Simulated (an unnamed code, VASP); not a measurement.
MoRu5: VASP beside the unnamed code

```
Mo Ru
1.0
     2.73608    0.00000    0.00000
    -1.36804    2.36952    0.00000
     0.00000    0.00000   13.06645
Mo Ru
1 5
Direct
  0.33333 0.66667 0.50000
  0.66667 0.33333 0.00000
  0.66667 0.33333 0.32921
  0.66667 0.33333 0.67079
  0.33333 0.66667 0.83749
  0.33333 0.66667 0.16251
```

Alike in both runs: task relaxation of cell and atoms; functional PBE; k mesh 18 × 18 × 4; occupations gaussian, width 0.1 eV; no spin polarisation.

|  | VASP | unnamed code |
| --- | --- | --- |
| version | VASP 6.6.1 | unnamed code |
| potentials or method | VASP PAW PBE potentials, release 64 (Mo_sv, Ru_pv) | scalar-relativistic, plane waves, PAW |
| plane-wave cutoff (eV) | 600 | 420 |
| valence electrons in the cell | 84 | 94 |

The unnamed code gave:

```
gap on the k mesh at the Fermi level, each at its own relaxed structure (eV)  : none
relaxed volume (Å³/atom)                                                      : 14.11
relaxed length of the cell vector where the two differ most in proportion (Å) : 2.738
```

Problem. What did VASP give for the same quantities?

Solution. gap on the k mesh at the Fermi level, each at its own relaxed structure (eV): none; relaxed volume (Å³/atom): 14.10; relaxed length of the cell vector where the two differ most in proportion (Å): 2.738.

A gap of «none» marks a metal or a gap that the smearing closes. VASP's potentials hold 84 valence electrons a cell and the unnamed code's 94, so a difference there can come from the potentials and not from the codes.

Time and hardware:

- unnamed code: 205 s of wall time on 1 thread of an Intel Xeon Platinum 8259CL (Skylake/Cascade Lake), started by `dft run input.yaml --threads 1 --pin off --max-ram 2560MiB --backend cpu --events-out ev --progress --plain --runs-dir out`.

Each time is that of a single run on a shared host, so it is rough. The unnamed code's time covers its whole relaxation, of 5 steps. The unnamed code was a development build. These times show the scale of the cost.
